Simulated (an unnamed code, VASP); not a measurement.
**CdOs3N in VASP and in the unnamed code**

```
CELL_PARAMETERS angstrom
3.97166 0.00000 0.00000
0.00000 3.97166 0.00000
0.00000 0.00000 3.97166
ATOMIC_POSITIONS crystal
Cd 0.00000 0.00000 0.00000
Os 0.00000 0.50000 0.50000
Os 0.50000 0.00000 0.50000
Os 0.50000 0.50000 0.00000
N 0.50000 0.50000 0.50000
```

Alike in both runs: task single point; functional PBE; k mesh 5 × 5 × 5; no spin polarisation.

|  | VASP | unnamed code |
| --- | --- | --- |
| version | VASP 6.6.1 | unnamed code |
| potentials or method | VASP PAW PBE potentials, release 64 (Cd, Os, N) | PAW plane waves |
| plane-wave cutoff (eV) | 600 | 420 |
| occupations | fermi-dirac, width 0.1 eV | fermi-dirac |
| valence electrons in the cell | 41 | 73 |

```tsv
	VASP	unnamed code	unnamed code less VASP
gap on the k mesh at the Fermi level (eV)	none	none	-
pressure (GPa)	39.3	35.7	-3.56
```

A gap of «none» marks a metal or a gap that the smearing closes. Both programs put the cell under a high pressure, so it lies far from rest at this level. VASP's potentials hold 41 valence electrons a cell and the unnamed code's 73, so a difference there can come from the potentials and not from the codes.

Neither program's run includes spin-orbit coupling.

Time and hardware:

|  | VASP | unnamed code |
| --- | --- | --- |
| wall time | not given | 2.8 s |
| run on | 1 core | 1 thread |
| processor | Intel Xeon 8481C | Arm Neoverse V2 |
| launch command | `mpirun -np 1 vasp_std > vasp.out` | `dft run input.yaml --threads 1 --pin off --max-ram 2560MiB --backend cpu --events-out ev --progress --plain --runs-dir out` |

Each run was timed once on a shared host, so it is rough. A time includes anything else that the run computed. The unnamed code was a development build.
